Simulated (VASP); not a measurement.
# CuSi16 (a cell with a defect) in VASP: relaxation of the atoms with PBE

Aim: the relaxation of the atoms of CuSi16 (a cell with a defect) with PBE.

Everything below comes from runs of VASP 6.6.1. Logs are shortened: lines on timing, memory, paths and dates and some standing lists are left out, and cuts for length are marked.

**1. The cell of the first run**

The cell holds a defect, 17 atoms: a = 7.679 Å, b = 7.679 Å, c = 7.679 Å, α = 60.00°, β = 60.00°, γ = 60.00°.

**2. Relaxation of the atoms, PBE**

INCAR reads:

```
PREC = Accurate
ENCUT = 520
EDIFF = 1E-6
ISMEAR = -1
SIGMA = 0.02
LREAL = Auto
LASPH = True
NELM = 60
ALGO = Normal
ISIF = 2
LWAVE = False
LCHARG = False
GGA = PE
IBRION = 2
NSW = 80
EDIFFG = -0.03
NELECT = 74.0
```

KPOINTS reads:

```
Automatic mesh
0
Gamma
  2 2 2
```

POSCAR reads:

```
CuSi16
1.0
    0.0000000000      5.4300000000      5.4300000000
    5.4300000000      0.0000000000      5.4300000000
    5.4300000000      5.4300000000      0.0000000000
Si Cu
16 1
Direct
    0.0000000000      0.0000000000      0.0000000000
    0.1250000000      0.1250000000      0.1250000000
    0.0000000000      0.0000000000      0.5000000000
    0.1250000000      0.1250000000      0.6250000000
    0.0000000000      0.5000000000      0.0000000000
    0.1250000000      0.6250000000      0.1250000000
    0.0000000000      0.5000000000      0.5000000000
    0.1250000000      0.6250000000      0.6250000000
    0.5000000000      0.0000000000      0.0000000000
    0.6250000000      0.1250000000      0.1250000000
    0.5000000000      0.0000000000      0.5000000000
    0.6250000000      0.1250000000      0.6250000000
    0.5000000000      0.5000000000      0.0000000000
    0.6250000000      0.6250000000      0.1250000000
    0.5000000000      0.5000000000      0.5000000000
    0.6250000000      0.6250000000      0.6250000000
    0.3182859900      0.3204543000      0.8058640800
```

Potentials or basis: VASP PAW PBE potentials, release 64 (Si, Cu).

Command:

```sh
$ cat potpaw_PBE.64/Si/POTCAR potpaw_PBE.64/Cu/POTCAR > POTCAR
$ mpirun -np 1 vasp_std > vasp.out
```

OUTCAR:

```text
PREC = Accurate
   ENCUT = 520
   EDIFF = 1E-6
   ISMEAR = -1
   LREAL = Auto
   LASPH = True
   NELM = 60
   ISIF = 2
   GGA = PE
   IBRION = 2
   NSW = 80
   EDIFFG = -0.03
   NELECT = 74.0

 ion  position               nearest neighbor table
   1  0.000  0.000  0.000-   2 2.35   4 2.35   6 2.35  10 2.35
   2  0.125  0.125  0.125-  17 2.32   3 2.35   5 2.35   9 2.35   1 2.35
   3  0.000  0.000  0.500-   2 2.35   4 2.35   8 2.35  12 2.35
   4  0.125  0.125  0.625-   1 2.35   3 2.35   7 2.35  11 2.35
   5  0.000  0.500  0.000-  17 2.27   6 2.35   8 2.35  14 2.35   2 2.35
   6  0.125  0.625  0.125-   1 2.35   5 2.35   7 2.35  13 2.35
   7  0.000  0.500  0.500-   4 2.35   6 2.35   8 2.35  16 2.35
   8  0.125  0.625  0.625-  17 2.22   5 2.35   7 2.35  15 2.35   3 2.35
   9  0.500  0.000  0.000-  17 2.28  10 2.35  12 2.35  14 2.35   2 2.35
  10  0.625  0.125  0.125-   1 2.35   9 2.35  11 2.35  13 2.35
  11  0.500  0.000  0.500-   4 2.35  10 2.35  12 2.35  16 2.35
  12  0.625  0.125  0.625-  17 2.24   9 2.35  11 2.35  15 2.35   3 2.35
  13  0.500  0.500  0.000-   6 2.35  10 2.35  14 2.35  16 2.35
  14  0.625  0.625  0.125-   5 2.35   9 2.35  13 2.35  15 2.35
  15  0.500  0.500  0.500-  17 2.18  12 2.35  14 2.35  16 2.35   8 2.35
  16  0.625  0.625  0.625-   7 2.35  11 2.35  13 2.35  15 2.35
  17  0.318  0.320  0.806-  15 2.18   8 2.22  12 2.24   5 2.27   9 2.28   2 2.32

  LATTYP: Found a face centered cubic cell.
 ALAT       =    10.8600000000

  Lattice vectors:

 A1 = (   0.0000000000,   5.4300000000,   5.4300000000)
 A2 = (   5.4300000000,   0.0000000000,   5.4300000000)
 A3 = (   5.4300000000,   5.4300000000,   0.0000000000)

Analysis of symmetry for initial positions (statically):
=====================================================================
 Subroutine PRICEL returns:
 Original cell was already a primitive cell.

 Routine SETGRP: Setting up the symmetry group for a
 face centered cubic supercell.

 Subroutine GETGRP returns: Found  1 space group operations
 (whereof  1 operations were pure point group operations)
 out of a pool of 48 trial point group operations.

The static configuration has the point symmetry C_1 .

Analysis of symmetry for dynamics (positions and initial velocities):
=====================================================================
 Subroutine PRICEL returns:
 Original cell was already a primitive cell.

 Routine SETGRP: Setting up the symmetry group for a
 face centered cubic supercell.

 Subroutine GETGRP returns: Found  1 space group operations
 (whereof  1 operations were pure point group operations)
 out of a pool of 48 trial point group operations.

The dynamic configuration has the point symmetry C_1 .

 Subroutine INISYM returns: Found  1 space group operations
 (whereof  1 operations are pure point group operations),
 and found     1 'primitive' translations

----------------------------------------------------------------------------------------

                                     Primitive cell

  volume of cell :     320.2060

  direct lattice vectors                    reciprocal lattice vectors
     0.000000000  5.430000000  5.430000000    -0.092081031  0.092081031  0.092081031
     5.430000000  0.000000000  5.430000000     0.092081031 -0.092081031  0.092081031
     5.430000000  5.430000000  0.000000000     0.092081031  0.092081031 -0.092081031

  length of vectors
     7.679179644  7.679179644  7.679179644     0.159489025  0.159489025  0.159489025

  position of ions in fractional coordinates (direct lattice)
     0.000000000  0.000000000  0.000000000
     0.125000000  0.125000000  0.125000000
     0.000000000  0.000000000  0.500000000
     0.125000000  0.125000000  0.625000000
     0.000000000  0.500000000  0.000000000
     0.125000000  0.625000000  0.125000000
[... 9 lines left out ...]
     0.625000000  0.625000000  0.625000000
     0.318285990  0.320454300  0.805864080

  ion indices of the primitive-cell ions
   primitive index   ion index
                 1           1
                 2           2
                 3           3
                 4           4
                 5           5
                 6           6
[... 9 lines left out ...]
                16          16
                17          17

----------------------------------------------------------------------------------------

 KPOINTS: Automatic mesh

Automatic generation of k-mesh.
 Grid dimensions read from file:
 generate k-points for:    2    2    2

 Generating k-lattice:

  Cartesian coordinates                     Fractional coordinates (reciprocal lattice)
    -0.046040516  0.046040516  0.046040516     0.500000000  0.000000000  0.000000000
     0.046040516 -0.046040516  0.046040516     0.000000000  0.500000000  0.000000000
     0.046040516  0.046040516 -0.046040516     0.000000000  0.000000000  0.500000000

  Length of vectors
     0.079744512  0.079744512  0.079744512

  Shift w.r.t. Gamma in fractional coordinates (k-lattice)
     0.000000000  0.000000000  0.000000000

 Subroutine IBZKPT returns following result:
 ===========================================

 Found      8 irreducible k-points:

 Following reciprocal coordinates:
            Coordinates               Weight
  0.000000  0.000000  0.000000      1.000000
  0.500000  0.000000  0.000000      1.000000
  0.000000  0.500000  0.000000      1.000000
  0.000000  0.000000  0.500000      1.000000
  0.500000  0.500000  0.500000      1.000000
  0.500000  0.500000  0.000000      1.000000
  0.000000  0.500000  0.500000      1.000000
  0.500000  0.000000  0.500000      1.000000
   k-points           NKPTS =      8   k-points in BZ     NKDIM =      8   number of bands    NBANDS=     46
   number of dos      NEDOS =    301   number of ions     NIONS =     17
   total plane-waves  NPLWV = 216000
   dimension x,y,z NGX =    60 NGY =   60 NGZ =   60
   dimension x,y,z NGXF=   120 NGYF=  120 NGZF=  120
   ions per type =              16   1
   NGX,Y,Z   is equivalent  to a cutoff of  12.99, 12.99, 12.99 a.u.
   NGXF,Y,Z  is equivalent  to a cutoff of  25.98, 25.98, 25.98 a.u.
 SYSTEM =  unknown system
   PREC   = accura    normal or accurate (medium, high low for compatibility)
   ISTART =      0    job   : 0-new  1-cont  2-samecut
   ICHARG =      2    charge: 1-file 2-atom 10-const
   ISPIN  =      1    spin polarized calculation?
   LNONCOLLINEAR =      F non collinear calculations
   LSORBIT =      F    spin-orbit coupling
   LASPH  =      T    aspherical Exc in radial PAW
   ENCUT  =  520.0 eV  38.22 Ry    6.18 a.u.  14.28 14.28 14.28*2*pi/ulx,y,z
   NELM   =     60;   NELMIN=  2; NELMDL= -5     # of ELM steps
   EDIFF  = 0.1E-05   stopping-criterion for ELM
   LREAL  =      T    real-space projection
   EDIFFG = -.3E-01   stopping-criterion for IOM
   NSW    =     80    number of steps for IOM
   IBRION =      2    ionic relax: 0-MD 1-quasi-New 2-CG
   NFREE  =      1    steps in history (QN), initial steepest desc. (CG)
   ISIF   =      2    stress and relaxation
   ISYM   =      2    0-nonsym 1-usesym 2-fastsym
   POTIM  = 0.5000    time-step for ionic-motion
   TEBEG  =    0.0;   TEEND  =   0.0 temperature during run
   PSTRESS=    0.0 pullay stress
   NELECT =      74.0000    total number of electrons
   NUPDOWN=      -1.0000    fix difference up-down
   EMIN   =  10.00;   EMAX   =-10.00  energy-range for DOS
   EFERMI =   0.00;   METHOD = LEGACY
   ISMEAR =    -1;   SIGMA  =   0.02  broadening in eV -4-tet -1-fermi 0-gaus
   EFERMI_NEDOS =   21; number of points for ismear=-14 and -15
   IALGO  =     38    algorithm
   IMIX   =      4    mixing-type and parameters
     AMIX     =   0.40;   BMIX     =  1.00
     AMIX_MAG =   1.60;   BMIX_MAG =  1.00
  volume/ion in A,a.u.               =      18.84       127.11
  Fermi-wavevector in a.u.,A,eV,Ry     =   1.004636  1.898488 13.732283  1.009294
  Thomas-Fermi vector in A             =   2.137265
   LORBIT       =      0    0 simple, 1 ext, 2 COOP (PROOUT), +10 PAW based schemes
   GGA     = PE    functional components
   LHFCALC =     F    Hartree Fock is set to
   AEXX    =    0.0000 exact exchange contribution
   IVDW    =     0    specifies the selected vdW correction
   LEPSILON=     F    determine dielectric tensor
   LRPA    =     F    only Hartree local field effects (RPA)
 conjugate gradient relaxation of ions
 non-spin polarized calculation
  energy-cutoff  :      520.00
  volume of cell :      320.21
 maximum number of plane-waves:      8646
 NGX is ok and might be reduce to    60

--------------------------------------- Ionic step        1  -------------------------------------------

 number of electron      74.0000001 magnetization

 Free energy of the ion-electron system (eV)
  ---------------------------------------------------
  ext. energy  EPLUGINS =         0.00000000
  ---------------------------------------------------
  free energy    TOTEN  =       -93.53517976 eV

  energy without entropy =      -93.52671279  energy(sigma->0) =      -93.53094628

------------------------ aborting loop because EDIFF is reached ----------------------------------------

  FORCE on cell =-STRESS in cart. coord.  units (eV):
  Direction    XX          YY          ZZ          XY          YZ          ZX
  --------------------------------------------------------------------------------------
  -------------------------------------------------------------------------------------
  Total        2.3305964      2.3730620      2.4810841     -2.1701285     -2.2686790     -2.2750491
  in kB       11.6613325     11.8738126     12.4143098    -10.8584176    -11.3515232    -11.3833965
  external PRESSURE =      11.9831516 kB  Pullay stress =       0.0000000 kB
[... 134 lines left out ...]
  FREE ENERGIE OF THE ION-ELECTRON SYSTEM (eV)
  ---------------------------------------------------
  free  energy   TOTEN  =       -93.9903658970 eV

  energy  without entropy=      -93.9849055610  energy(sigma->0) =      -93.98763573

[... ionic steps 4 to 46 ...]

--------------------------------------- Ionic step       47  -------------------------------------------

 number of electron      73.9999996 magnetization

------------------------ aborting loop because EDIFF is reached ----------------------------------------

  FORCE on cell =-STRESS in cart. coord.  units (eV):
  Direction    XX          YY          ZZ          XY          YZ          ZX
  --------------------------------------------------------------------------------------
  -------------------------------------------------------------------------------------
  Total       -1.3967276     -1.3970265     -1.9456653     -0.7399648      0.1288094      0.1181743
  in kB       -6.9886425     -6.9901379     -9.7352977     -3.7024752      0.6445086      0.5912951
  external PRESSURE =      -7.9046927 kB  Pullay stress =       0.0000000 kB
[... 87 lines left out ...]
  energy  without entropy=      -94.2198437450  energy(sigma->0) =      -94.22069877

--------------------------------------- Ionic step       49  -------------------------------------------

 number of electron      73.9999997 magnetization

 Free energy of the ion-electron system (eV)
  ---------------------------------------------------
  ext. energy  EPLUGINS =         0.00000000
  ---------------------------------------------------
  free energy    TOTEN  =       -94.22191923 eV

  energy without entropy =      -94.22021459  energy(sigma->0) =      -94.22106691

 E-fermi :   6.4033     XC(G=0):  -9.6105

 val. band max:        6.3400716204   @ k =   0.0000   0.0000   0.0000
 cond. band min:       6.4664700312   @ k =   0.0000   0.0000   0.0000
 fundamental gap:      0.1263984108
 Fermi energy:         6.4032850570

 k-point     1 :       0.0000    0.0000    0.0000
  band No.  band energies     occupation
      1      -5.8940      2.00000
      2      -3.5319      2.00000
      3      -3.5113      2.00000
      4      -3.4867      2.00000
      5      -3.4663      2.00000
      6      -2.0052      2.00000
[... 425 lines left out ...]
  FREE ENERGIE OF THE ION-ELECTRON SYSTEM (eV)
  ---------------------------------------------------
  free  energy   TOTEN  =       -94.2219192300 eV

  energy  without entropy=      -94.2202145854  energy(sigma->0) =      -94.22106691

 reached required accuracy - stopping structural energy minimisation
```

Run time: 63 min. Hardware: 1 thread of Intel Xeon Platinum 8488C (Sapphire Rapids), shared host; peak memory 0.56 GiB.

What came out:

```
Free energy                  : -94.2219 eV
Energy gained by relaxing    : 40.4 meV/atom
Ionic steps                  : 49
Largest force after relaxing : 0.030 eV/Å
```

Forces on the atoms (eV/Å):
```
Si   0.003  0.001  0.001
Si  -0.004 -0.006 -0.002
Si  -0.012 -0.012 -0.007
Si  -0.017 -0.021 -0.011
Si  -0.006  0.007  0.002
Si   0.003  0.001  0.002
Si   0.003  0.009  0.004
Si   0.014  0.007 -0.014
Si   0.006 -0.008  0.003
Si   0.003  0.004  0.003
Si   0.009  0.005  0.004
Si   0.005  0.012 -0.012
Si  -0.005 -0.001 -0.009
Si  -0.006 -0.008  0.005
Si   0.006  0.006 -0.003
Si   0.002  0.003  0.008
Cu  -0.003  0.001  0.027
```

Step by step:
```tsv
step	energy change (eV)	largest force (eV/Å)	pressure (GPa)
1	0.0000	2.2271	1.20
3	-0.4552	0.6290	0.24
5	-0.5079	0.3716	0.18
7	-0.5381	0.2907	0.09
9	-0.6004	0.1974	-0.17
11	-0.6100	0.2700	-0.35
13	-0.6279	0.0947	-0.50
15	-0.6305	0.1118	-0.52
17	-0.6318	0.0607	-0.53
19	-0.6334	0.1628	-0.54
21	-0.6346	0.1753	-0.56
23	-0.6373	0.1659	-0.56
25	-0.6374	0.2344	-0.59
27	-0.6425	0.0922	-0.60
29	-0.6461	0.1454	-0.64
31	-0.6531	0.1685	-0.67
33	-0.6667	0.1110	-0.72
35	-0.6690	0.1752	-0.77
37	-0.6775	0.1234	-0.85
39	-0.6802	0.1006	-0.88
41	-0.6823	0.0545	-0.86
43	-0.6838	0.0507	-0.85
45	-0.6844	0.1152	-0.76
47	-0.6862	0.0424	-0.79
49	-0.6867	0.0296	-0.79
```

Final structure:
```xyz
17
Lattice="0.0000 5.4300 5.4300 5.4300 0.0000 5.4300 5.4300 5.4300 0.0000" Properties=species:S:1:pos:R:3 pbc="T T T"
Si    5.4587    5.4579   10.8544
Si    1.3970    1.3966    1.3031
Si    2.8054    2.8045    0.0599
Si    4.1409    4.1410    1.4198
Si    2.7706    5.3708    8.0692
Si    4.0962    1.3007    4.0135
Si    5.4559    8.1411    8.1512
Si    6.7946    4.0196    4.1152
Si    5.3717    2.7704    8.0688
Si    1.3015    4.0950    4.0139
Si    8.1415    5.4554    8.1518
Si    4.0209    6.7943    4.1148
Si    8.0053    8.0039    5.2782
Si    3.8947    3.8946    6.6750
Si    5.3268    5.3259    5.5103
Si    6.7176    6.7170    6.7918
Cu    6.4367    6.4355    3.7576
```

Caveat: the k points lie up to 0.50 Å⁻¹ apart; the cell carries a net charge on a neutralising background, which shifts energy and pressure; the cell is charged against a uniform background, so pressure and absolute levels hang on convention.
